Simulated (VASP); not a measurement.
Crystal: HfSi3O2.

```xyz
6
Lattice="5.4504 0.0000 0.0000 -2.7252 4.7202 0.0000 0.0000 0.0000 3.1932" Properties=species:S:1:pos:R:3 pbc="T T T"
Hf    0.0000    0.0000    1.5966
Si   -1.3626    2.3601    0.0000
Si    1.3626    2.3601    0.0000
Si    2.7252    0.0000    0.0000
O     2.7252    1.5734    1.5966
O     0.0000    3.1468    1.5966
```

The cell was generated, and may not be a known phase.

```yaml
Program: VASP 6.6.1
Task: relaxation of cell and atoms
Functional: PBE
Potentials_or_basis: VASP PAW PBE potentials, release 64 (Hf_pv, Si, O)
Cutoff: 600 eV
k_mesh: 4 × 4 × 5
Occupations: gaussian, width 0.2 eV
Spin: no spin polarisation
```

At the start: pressure -0.4 GPa; volume 13.69 Å³/atom.

Where does the relaxation end?

Over 7 steps the energy falls by 104.1 meV/atom and the volume is 13.70 Å³/atom (+0.1 %); space group P6/mmm (No. 191, to 0.1 Å) before and after.

Step by step:
```tsv
step	energy change (eV)	largest force (eV/Å)	pressure (GPa)	volume (Å³)
1	0.0000	0.0000	-0.36	82.15
2	-0.3126	0.0000	0.49	81.69
3	-0.4682	0.0000	5.01	79.03
4	-0.6032	0.0000	2.55	80.44
5	-0.6063	0.0000	2.85	80.25
6	-0.6094	0.0000	-2.39	84.05
7	-0.6244	0.0000	0.00	82.21
```

Final structure:
```
Hf Si O
1.0
     5.80653    0.00000    0.00000
    -2.90326    5.02860    0.00000
     0.00000    0.00000    2.81541
Hf Si O
1 3 2
Direct
  0.00000 0.00000 0.50000
  0.00000 0.50000 0.00000
  0.50000 0.50000 0.00000
  0.50000 0.00000 0.00000
  0.66667 0.33333 0.50000
  0.33333 0.66667 0.50000
```

Caveat: the k points lie up to 0.45 Å⁻¹ apart in the final cell.

Time and hardware: the PBE cell relaxation behind this (6 atoms in its input) took 6 min of wall time on one MPI rank of Intel Xeon (Emerald Rapids). Command: `mpirun -np 1 vasp_std > vasp.out`. The host was shared with other jobs.
